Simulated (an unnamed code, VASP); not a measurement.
# Two plane-wave programs on FeIBr

```xyz
3
Lattice="3.7342 0.0000 0.0000 -1.8671 3.2339 0.0000 0.0000 0.0000 30.0401" Properties=species:S:1:pos:R:3 pbc="T T T"
Fe    0.0000    0.0000    9.0306
Br    0.0000    2.1559   10.3657
I     1.8671    1.0780    7.6037
```

Alike in both runs: task single point; functional LDA; k mesh 12 × 12 × 1; no spin polarisation.

```csv
,VASP,unnamed code
version,VASP 6.6.1,unnamed code
potentials or method,"VASP PAW LDA potentials, release 64 (Fe, Br, I)","plane waves, PAW"
plane-wave cutoff (eV),520,420
occupations,"gaussian, width 0.01 eV",fixed
valence electrons in the cell,22,40
```

The unnamed code gave:

```
gap on the k mesh at the Fermi level (eV) : 0.47
rms of the force components (eV/Å)        : 0.530
```

Estimate VASP's values.

gap on the k mesh at the Fermi level (eV): 0.47; rms of the force components (eV/Å): 0.525.

LDA's correlation is that of Perdew and Zunger in VASP and of Perdew and Wang (1992) in the unnamed code. Atom by atom the forces differ by 0.008 eV/Å (rms over components). VASP's potentials hold 22 valence electrons a cell and the unnamed code's 40, so a difference there can come from the potentials and not from the codes.

Neither program's run includes spin-orbit coupling.

Run times:

|  | VASP | unnamed code |
| --- | --- | --- |
| wall time | not given | 14 s |
| run on | 1 core | 4 threads |
| processor | Intel Xeon 6975P-C (Granite Rapids) | Arm Neoverse N1 |
| launch command | `mpirun -np 1 vasp_std > vasp.out` | `dft run input.yaml --threads 4 --pin off --max-ram 5529MiB --backend cpu --events-out ev --progress --plain --runs-dir out` |

Each run was timed once on a shared host, so it is rough. A run may also have computed things that aren't shown. The unnamed code was a development build. These times show the scale of the cost.
